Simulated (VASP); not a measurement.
A run of VASP 6.6.1 is set up as follows.

INCAR

```
SYSTEM = NbN
  PREC = Accurate
  ENCUT = 520
  EDIFF = 1E-6
  ISMEAR = 0
  SIGMA = 0.1
  LREAL = .FALSE.
  LASPH = .TRUE.
  NELM = 200
  ALGO = Normal
  ISIF = 2
  LWAVE = .FALSE.
  LCHARG = .FALSE.
  ISPIN = 2
  MAGMOM = 0 0 0 3
  LORBIT = 11
  LMAXMIX = 4
  LDIPOL = .TRUE.
  IDIPOL = 3
  DIPOL = 0.5 0.5 0.314
  GGA = PE
  IVDW = 12
  NBANDS = 30
  GGA_COMPAT = .FALSE.
  NELMDL = -8
```

The input KPOINTS:

```
regular mesh
0
G
  9 9 1
  0 0 0
```

File POSCAR:

```
NbN
1.0
    3.1149508386      0.0000000000      0.0000000000
   -1.5574754193      2.6976265578      0.0000000000
    0.0000000000      0.0000000000     19.2644701029
Nb N
2 2
Direct
    0.3333333333      0.6666666667      0.3251825806
    0.6666666667      0.3333333333      0.2076361290
    0.0000000000      0.0000000000      0.2664093548
    0.7777777778      0.2222222222      0.4554742516
```

Potentials or basis: VASP PAW PBE potentials, release 64 (Nb_sv, N).

Launch:

```bash
$ cat potpaw_PBE.64/Nb_sv/POTCAR potpaw_PBE.64/N/POTCAR > POTCAR
$ mpirun -np 1 vasp_std > vasp.out
```

**Question.** What does it give for the net moment?

**Answer.** 1.86 μB per cell.

**Question.** Estimate the largest force.

**Answer.** 2.436 eV/Å.

Forces in eV/Å, atoms in the order of the input:
```
Nb  -0.086  0.050  2.434
Nb   0.002 -0.001 -0.264
N    0.067 -0.039  0.058
N    0.017 -0.010 -2.227
```

Time and hardware: the PBE+D3(BJ) single point behind this (4 atoms in its input) needed 5 min of wall time on one MPI rank of AMD EPYC 9R45 (Zen 5). The host was shared with other jobs, which can slow a run.
